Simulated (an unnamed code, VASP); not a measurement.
Two plane-wave programs on Ni

```
Ni
1.0
     3.52510    1.76255    1.76255
     1.76255    3.52510    1.76255
     1.76255    1.76255    3.52510
Ni
2
Direct
  0.00000 0.00000 0.00000
  0.50000 0.50000 0.50000
```

Alike in both runs: task single point; functional r2SCAN; k mesh 11 × 11 × 11; occupations fermi-dirac, width 0.1 eV; collinear spin.

```csv
,VASP,unnamed code
version,VASP 6.6.1,unnamed code
potentials or method,"VASP PAW PBE potentials, release 64 (Ni)","PAW, plane waves, scalar-relativistic"
plane-wave cutoff (eV),520,500
valence electrons in the cell,20,36
```

|  | VASP | unnamed code | unnamed code less VASP |
| --- | --- | --- | --- |
| pressure (GPa) | -7.5 | -7.7 | -0.22 |
| traceless stress, the component that is largest in VASP (GPa) | -0.05 | -0.12 | -0.070 |
| net moment per atom (μB) | 0.72 | 0.75 | +0.032 |
| size of the moment on the site where the two differ most (μB) | 0.74 | 0.82 | +0.076 |

VASP's potentials were made for PBE, not for r2SCAN. Site moments also hang on the region over which each program counts them. VASP's potentials hold 20 valence electrons a cell and the unnamed code's 36, so a difference there can come from the potentials and not from the codes. The unnamed code's warnings: stability check not made.
